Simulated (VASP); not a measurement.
# SrCo3 (Pm-3m) in VASP: notebook

SrCo3 is run at these levels: PBEsol; tasks: single point.

Program: VASP 6.6.1. These are calculated values, not measurements. Logs are shortened: lines on timing, memory, paths and dates and some standing lists are left out, and cuts for length are marked.

**1. The cell of the first run**

Symmetry: Pm-3m, No. 221, cubic system. Conventional cell: a = 3.947 Å, b = 3.947 Å, c = 3.947 Å, α = 90.00°, β = 90.00°, γ = 90.00°. Within 3.7 Å of Sr (site symmetry m-3m) lie 12 Co at 2.79 Å. Co (site symmetry 4/mmm) has 4 Sr at 2.79 Å and 8 Co at 2.79 Å within 3.7 Å.

**2. Single point, PBEsol, collinear spin, ferromagnetic start (15.37 Å³/atom)**

INCAR reads:

```
SYSTEM = SrCo3
ALGO = Normal
EDIFF = 1E-7
ENCUT = 520
GGA = PS
ISIF = 2
ISMEAR = 0
ISPIN = 2
LASPH = .True.
LCHARG = .False.
LMAXMIX = 4
LORBIT = 11
LREAL = .False.
LWAVE = .False.
MAGMOM = 0 1.69 1.69 1.69
NBANDS = 30
NELM = 150
PREC = Accurate
SIGMA = 0.05
```

KPOINTS reads:

```
k-points
0
Gamma
  8 8 8
  0 0 0
```

POSCAR reads:

```
SrCo3
1.0
    3.9471045568      0.0000000000      0.0000000000
    0.0000000000      3.9471045568      0.0000000000
    0.0000000000      0.0000000000      3.9471045568
Sr Co
1 3
Direct
    0.0000000000      0.0000000000      0.0000000000
    0.0000000000      0.5000000000      0.5000000000
    0.5000000000      0.5000000000      0.0000000000
    0.5000000000      0.0000000000      0.5000000000
```

Potentials or basis: VASP PAW PBE potentials, release 64 (Sr_sv, Co).

Started as:

```
cat potpaw_PBE.64/Sr_sv/POTCAR potpaw_PBE.64/Co/POTCAR > POTCAR
mpirun -np 1 vasp_std > vasp.out
```

OUTCAR:

```text
SYSTEM = SrCo3
   EDIFF = 1E-7
   ENCUT = 520
   GGA = PS
   ISIF = 2
   ISMEAR = 0
   ISPIN = 2
   LASPH = .True.
   LORBIT = 11
   LREAL = .False.
   NELM = 150
   PREC = Accurate

 ion  position               nearest neighbor table
   1  0.000  0.000  0.000-   2 2.79   3 2.79   4 2.79   2 2.79   4 2.79   2 2.79   3 2.79   2 2.79
                             3 2.79   4 2.79   4 2.79   3 2.79
   2  0.000  0.500  0.500-   1 2.79   3 2.79   4 2.79   1 2.79   3 2.79   1 2.79   4 2.79   1 2.79
                             3 2.79   4 2.79   3 2.79   4 2.79
   3  0.500  0.500  0.000-   1 2.79   2 2.79   4 2.79   2 2.79   4 2.79   1 2.79   4 2.79   4 2.79
                             1 2.79   2 2.79   2 2.79   1 2.79
   4  0.500  0.000  0.500-   1 2.79   2 2.79   3 2.79   1 2.79   3 2.79   2 2.79   3 2.79   3 2.79
                             1 2.79   2 2.79   1 2.79   2 2.79

  LATTYP: Found a simple cubic cell.
 ALAT       =     3.9471045568

  Lattice vectors:

 A1 = (   3.9471045568,   0.0000000000,   0.0000000000)
 A2 = (   0.0000000000,   3.9471045568,   0.0000000000)
 A3 = (   0.0000000000,   0.0000000000,   3.9471045568)

Analysis of symmetry for initial positions (statically):
=====================================================================
 Subroutine PRICEL returns:
 Original cell was already a primitive cell.

 Routine SETGRP: Setting up the symmetry group for a
 simple cubic supercell.

 Subroutine GETGRP returns: Found 48 space group operations
 (whereof 48 operations were pure point group operations)
 out of a pool of 48 trial point group operations.

The static configuration has the point symmetry O_h .

Analysis of symmetry for dynamics (positions and initial velocities):
=====================================================================
 Subroutine PRICEL returns:
 Original cell was already a primitive cell.

 Routine SETGRP: Setting up the symmetry group for a
 simple cubic supercell.

 Subroutine GETGRP returns: Found 48 space group operations
 (whereof 48 operations were pure point group operations)
 out of a pool of 48 trial point group operations.

The dynamic configuration has the point symmetry O_h .

Analysis of structural, dynamic, and magnetic symmetry:
=====================================================================
 Subroutine PRICEL returns:
 Original cell was already a primitive cell.

 Routine SETGRP: Setting up the symmetry group for a
 simple cubic supercell.

 Subroutine GETGRP returns: Found 48 space group operations
 (whereof 48 operations were pure point group operations)
 out of a pool of 48 trial point group operations.

The overall configuration has the point symmetry O_h .

 Subroutine INISYM returns: Found 48 space group operations
 (whereof 48 operations are pure point group operations),
 and found     1 'primitive' translations

----------------------------------------------------------------------------------------

                                     Primitive cell

  volume of cell :      61.4944

  direct lattice vectors                    reciprocal lattice vectors
     3.947104557  0.000000000  0.000000000     0.253350269  0.000000000  0.000000000
     0.000000000  3.947104557  0.000000000     0.000000000  0.253350269  0.000000000
     0.000000000  0.000000000  3.947104557     0.000000000  0.000000000  0.253350269

  length of vectors
     3.947104557  3.947104557  3.947104557     0.253350269  0.253350269  0.253350269

  position of ions in fractional coordinates (direct lattice)
     0.000000000  0.000000000  0.000000000
     0.000000000  0.500000000  0.500000000
     0.500000000  0.500000000  0.000000000
     0.500000000  0.000000000  0.500000000

  ion indices of the primitive-cell ions
   primitive index   ion index
                 1           1
                 2           2
                 3           3
                 4           4

----------------------------------------------------------------------------------------

 KPOINTS: k-points

Automatic generation of k-mesh.
 Grid dimensions read from file:
 generate k-points for:    8    8    8

 Generating k-lattice:

  Cartesian coordinates                     Fractional coordinates (reciprocal lattice)
     0.031668784  0.000000000  0.000000000     0.125000000  0.000000000  0.000000000
     0.000000000  0.031668784  0.000000000     0.000000000  0.125000000  0.000000000
     0.000000000  0.000000000  0.031668784     0.000000000  0.000000000  0.125000000

  Length of vectors
     0.031668784  0.031668784  0.031668784

  Shift w.r.t. Gamma in fractional coordinates (k-lattice)
     0.000000000  0.000000000  0.000000000

 Subroutine IBZKPT returns following result:
 ===========================================

 Found     35 irreducible k-points:

 Following reciprocal coordinates:
            Coordinates               Weight
  0.000000  0.000000  0.000000      1.000000
  0.125000  0.000000  0.000000      6.000000
  0.250000  0.000000  0.000000      6.000000
  0.375000  0.000000  0.000000      6.000000
  0.500000  0.000000  0.000000      3.000000
  0.125000  0.125000  0.000000     12.000000
[... 16 lines left out ...]
  0.375000  0.375000  0.125000     24.000000
  0.500000  0.375000  0.125000     24.000000
 [... further k-points ...]
   k-points           NKPTS =     35   k-points in BZ     NKDIM =     35   number of bands    NBANDS=     30
   number of dos      NEDOS =    301   number of ions     NIONS =      4
   total plane-waves  NPLWV =  27000
   dimension x,y,z NGX =    30 NGY =   30 NGZ =   30
   dimension x,y,z NGXF=    60 NGYF=   60 NGZF=   60
   ions per type =               1   3
   NGX,Y,Z   is equivalent  to a cutoff of  12.64, 12.64, 12.64 a.u.
   NGXF,Y,Z  is equivalent  to a cutoff of  25.27, 25.27, 25.27 a.u.
 SYSTEM =  SrCo3
   PREC   = accura    normal or accurate (medium, high low for compatibility)
   ISTART =      0    job   : 0-new  1-cont  2-samecut
   ICHARG =      2    charge: 1-file 2-atom 10-const
   ISPIN  =      2    spin polarized calculation?
   LNONCOLLINEAR =      F non collinear calculations
   LSORBIT =      F    spin-orbit coupling
   LASPH  =      T    aspherical Exc in radial PAW
   ENCUT  =  520.0 eV  38.22 Ry    6.18 a.u.   7.34  7.34  7.34*2*pi/ulx,y,z
   NELM   =    150;   NELMIN=  2; NELMDL= -5     # of ELM steps
   EDIFF  = 0.1E-06   stopping-criterion for ELM
   LREAL  =      F    real-space projection
   EDIFFG = 0.1E-05   stopping-criterion for IOM
   NSW    =      0    number of steps for IOM
   IBRION =     -1    ionic relax: 0-MD 1-quasi-New 2-CG
   NFREE  =      0    steps in history (QN), initial steepest desc. (CG)
   ISIF   =      2    stress and relaxation
   ISYM   =      2    0-nonsym 1-usesym 2-fastsym
   POTIM  = 0.5000    time-step for ionic-motion
   TEBEG  =    0.0;   TEEND  =   0.0 temperature during run
   PSTRESS=    0.0 pullay stress
   NELECT =      37.0000    total number of electrons
   NUPDOWN=      -1.0000    fix difference up-down
   EMIN   =  10.00;   EMAX   =-10.00  energy-range for DOS
   EFERMI =   0.00;   METHOD = LEGACY
   ISMEAR =     0;   SIGMA  =   0.05  broadening in eV -4-tet -1-fermi 0-gaus
   EFERMI_NEDOS =   21; number of points for ismear=-14 and -15
   IALGO  =     38    algorithm
   IMIX   =      4    mixing-type and parameters
     AMIX     =   0.40;   BMIX     =  1.00
     AMIX_MAG =   1.60;   BMIX_MAG =  1.00
  volume/ion in A,a.u.               =      15.37       103.75
  Fermi-wavevector in a.u.,A,eV,Ry     =   1.382070  2.611734 25.988734  1.910118
  Thomas-Fermi vector in A             =   2.506796
   LORBIT       =     11    0 simple, 1 ext, 2 COOP (PROOUT), +10 PAW based schemes
   GGA     = PS    functional components
   LHFCALC =     F    Hartree Fock is set to
   AEXX    =    0.0000 exact exchange contribution
   IVDW    =     0    specifies the selected vdW correction
   LEPSILON=     F    determine dielectric tensor
   LRPA    =     F    only Hartree local field effects (RPA)
 spin polarized calculation
 Gauss-broadening in eV      SIGMA  =   0.05
  energy-cutoff  :      520.00
  volume of cell :       61.49
 maximum number of plane-waves:      1675
 NGX is ok and might be reduce to    30

 number of electron      36.9999979 magnetization       4.1181629

 Free energy of the ion-electron system (eV)
  ---------------------------------------------------
  ext. energy  EPLUGINS =         0.00000000
  ---------------------------------------------------
  free energy    TOTEN  =       -21.31222373 eV

  energy without entropy =      -21.30291671  energy(sigma->0) =      -21.30757022

 E-fermi :   6.4392     XC(G=0): -11.9010

 val. band max:        6.4362013784   @ k =   0.5000   0.1250   0.1250
 cond. band min:       6.4427442650   @ k =   0.5000   0.5000   0.1250
 fundamental gap:      0.0065428866
 Fermi energy:         6.4391667450

 spin component 1

 k-point     1 :       0.0000    0.0000    0.0000
  band No.  band energies     occupation
      1     -26.9300      1.00000
      2      -9.1642      1.00000
      3      -9.1642      1.00000
      4      -9.1642      1.00000
      5       0.0775      1.00000
      6       2.7858      1.00000
[... 22 lines left out ...]
     29      16.3562      0.00000
     30      16.7489      0.00000

 k-point     2 :       0.1250    0.0000    0.0000
  band No.  band energies     occupation
      1     -26.9263      1.00000
      2      -9.2376      1.00000
      3      -9.1647      1.00000
      4      -9.1647      1.00000
      5       0.2889      1.00000
      6       2.8862      1.00000
[... 22 lines left out ...]
     29      15.8228      0.00000
     30      16.7500      0.00000

 k-point     3 :       0.2500    0.0000    0.0000
  band No.  band energies     occupation
      1     -26.9176      1.00000
      2      -9.4076      1.00000
      3      -9.1661      1.00000
      4      -9.1661      1.00000
      5       0.8718      1.00000
      6       3.0901      1.00000
[... 682 lines left out ...]
     29      16.7025      0.00000
     30      17.2814      0.00000

 k-point    24 :       0.5000    0.3750    0.1250
  band No.  band energies     occupation
      1     -26.8867      1.00000
      2      -9.5328      1.00000
      3      -9.4694      1.00000
      4      -9.2086      1.00000
      5       2.9061      1.00000
      6       3.5301      1.00000
[... 22 lines left out ...]
     29      16.5068      0.00000
     30      16.5557      0.00000

 [... further k-points ...]

 spin component 2

 k-point     1 :       0.0000    0.0000    0.0000
  band No.  band energies     occupation
      1     -26.9982      1.00000
      2      -9.2518      1.00000
      3      -9.2518      1.00000
      4      -9.2518      1.00000
      5       0.1383      1.00000
      6       3.6071      1.00000
[... 22 lines left out ...]
     29      16.8438      0.00000
     30      16.8438      0.00000

 k-point     2 :       0.1250    0.0000    0.0000
  band No.  band energies     occupation
      1     -26.9946      1.00000
      2      -9.3251      1.00000
      3      -9.2520      1.00000
      4      -9.2520      1.00000
      5       0.3533      1.00000
      6       3.7215      1.00000
[... 22 lines left out ...]
     29      16.0029      0.00000
     30      17.2295      0.00000

 k-point     3 :       0.2500    0.0000    0.0000
  band No.  band energies     occupation
      1     -26.9857      1.00000
      2      -9.4949      1.00000
      3      -9.2524      1.00000
      4      -9.2524      1.00000
      5       0.9502      1.00000
      6       3.9252      1.00000
[... 682 lines left out ...]
     29      16.9138      0.00000
     30      17.4531      0.00000

 k-point    24 :       0.5000    0.3750    0.1250
  band No.  band energies     occupation
      1     -26.9544      1.00000
      2      -9.6223      1.00000
      3      -9.5585      1.00000
      4      -9.2935      1.00000
      5       3.1607      1.00000
      6       4.1361      1.00000
[... 22 lines left out ...]
     29      16.7317      0.00000
     30      16.8675      0.00000

 [... further k-points ...]

------------------------ aborting loop because EDIFF is reached ----------------------------------------

  FORCE on cell =-STRESS in cart. coord.  units (eV):
  Direction    XX          YY          ZZ          XY          YZ          ZX
  --------------------------------------------------------------------------------------
  -------------------------------------------------------------------------------------
  Total       -0.7612469     -0.7612469     -0.7612469      0.0000000      0.0000000     -0.0000000
  in kB      -19.8335400    -19.8335400    -19.8335400      0.0000000      0.0000000     -0.0000000
  external PRESSURE =     -19.8335400 kB  Pullay stress =       0.0000000 kB

 VOLUME and BASIS-vectors are now :
 -----------------------------------------------------------------------------
  energy-cutoff  :      520.00
  volume of cell :       61.49
      direct lattice vectors                 reciprocal lattice vectors
     3.947104557  0.000000000  0.000000000     0.253350269  0.000000000  0.000000000
     0.000000000  3.947104557  0.000000000     0.000000000  0.253350269  0.000000000
     0.000000000  0.000000000  3.947104557     0.000000000  0.000000000  0.253350269

 POSITION                                       TOTAL-FORCE (eV/Angst)
 -----------------------------------------------------------------------------------
      0.00000      0.00000      0.00000         0.000000      0.000000      0.000000
      0.00000      1.97355      1.97355         0.000000      0.000000      0.000000
      1.97355      1.97355      0.00000         0.000000      0.000000      0.000000
      1.97355      0.00000      1.97355         0.000000      0.000000      0.000000
 -----------------------------------------------------------------------------------
    total drift:                                0.000000      0.000000     -0.000000

  FREE ENERGIE OF THE ION-ELECTRON SYSTEM (eV)
  ---------------------------------------------------
  free  energy   TOTEN  =       -21.3122237263 eV

  energy  without entropy=      -21.3029167116  energy(sigma->0) =      -21.30757022

 total charge

# of ion       s       p       d       tot
------------------------------------------
    1        2.081   5.738   0.536   8.354
    2        0.438   0.278   7.295   8.011
    3        0.438   0.278   7.295   8.011
    4        0.438   0.278   7.295   8.011
--------------------------------------------------
tot          3.395   6.571  22.421  32.387

 magnetization (x)

# of ion       s       p       d       tot
------------------------------------------
    1       -0.005  -0.022  -0.085  -0.113
    2       -0.011  -0.017   1.494   1.467
    3       -0.011  -0.017   1.494   1.467
    4       -0.011  -0.017   1.494   1.467
--------------------------------------------------
tot         -0.039  -0.072   4.397   4.286
```

It took 91 s on 1 thread of AMD EPYC 9R45 (Zen 5), shared host; peak memory 0.22 GiB.

Results:

```
Free energy                                           : -21.3122 eV
Pressure                                              : -2.0 GPa
Net moment                                            : 4.12 μB per cell
Site moments                                          : Sr -0.11; Co +1.47 μB
Valence electrons inside the program's atomic spheres : Sr 8.35; Co 8.01
```

Caveat: the PAW data sets were made with another functional, which shifts forces and pressure a little.

**3. Single point, PBEsol, collinear spin, ferromagnetic start (15.54 Å³/atom)**

This run uses another cell than the first one, of 15.54 Å³/atom.

INCAR reads:

```
ALGO = Fast ; EDIFF = 1E-6
ENCUT = 520 ; GGA = PS
ISIF = 2 ; ISMEAR = 0
ISPIN = 2 ; LASPH = T
LCHARG = F ; LMAXMIX = 4
LORBIT = 11 ; LREAL = F
LWAVE = F ; MAGMOM = 0 1.64 1.64 1.64
NBANDS = 30 ; NELM = 150
PREC = Accurate ; SIGMA = 0.05
```

KPOINTS reads:

```
k-points
0
Gamma
  8 8 8
```

POSCAR reads:

```
SrCo3
1.0
    3.9616638387      0.0000000000      0.0000000000
    0.0000000000      3.9616638387      0.0000000000
    0.0000000000      0.0000000000      3.9616638387
Sr Co
1 3
Direct
    0.0000000000      0.0000000000      0.0000000000
    0.0000000000      0.5000000000      0.5000000000
    0.5000000000      0.5000000000      0.0000000000
    0.5000000000      0.0000000000      0.5000000000
```

Potentials or basis: VASP PAW PBE potentials, release 64 (Sr_sv, Co).

Started as:

```
cat potpaw_PBE.64/Sr_sv/POTCAR potpaw_PBE.64/Co/POTCAR > POTCAR
mpirun -np 1 vasp_std > vasp.out
```

Wall time 97 s (1 thread of AMD EPYC 9R45 (Zen 5), shared host); peak memory 0.22 GiB.

The run converged. Its results:

```
Free energy                                           : -21.3020 eV
Pressure                                              : -2.9 GPa
Net moment                                            : 4.14 μB per cell
Site moments                                          : Sr -0.11; Co +1.47 μB
Valence electrons inside the program's atomic spheres : Sr 8.34; Co 8.00
```

Levels at points of the mesh, in eV from the Fermi level:
Spin up:
```tsv
k point	band 18	band 19	band 20	band 21	band 22	band 23
(0.00, 0.00, 0.00)	-0.59	-0.59	-0.59	3.19	3.19	3.37
(0.50, 0.00, 0.00)	-1.18	-1.14	-1.14	-0.59	2.65	2.65
(0.50, 0.50, 0.00)	-1.52	-1.23	-1.05	-0.35	1.22	1.22
(0.50, 0.50, 0.50)	-0.75	-0.75	-0.41	1.73	1.73	1.73
```
Spin down:
| k point | band 14 | band 15 | band 16 | band 17 | band 18 | band 19 |
| --- | --- | --- | --- | --- | --- | --- |
| (0.00, 0.00, 0.00) | -0.37 | 0.54 | 0.54 | 0.89 | 0.89 | 0.89 |
| (0.50, 0.00, 0.00) | -0.84 | -0.07 | 0.03 | 0.03 | 0.03 | 0.15 |
| (0.50, 0.50, 0.00) | -0.53 | -0.49 | -0.14 | -0.04 | 0.05 | 0.05 |
| (0.50, 0.50, 0.50) | -0.23 | -0.23 | -0.13 | -0.13 | 0.83 | 0.83 |

Caveat: the PAW data sets were made with another functional, which shifts forces and pressure a little.

(Part 1 of 2 ends here.)
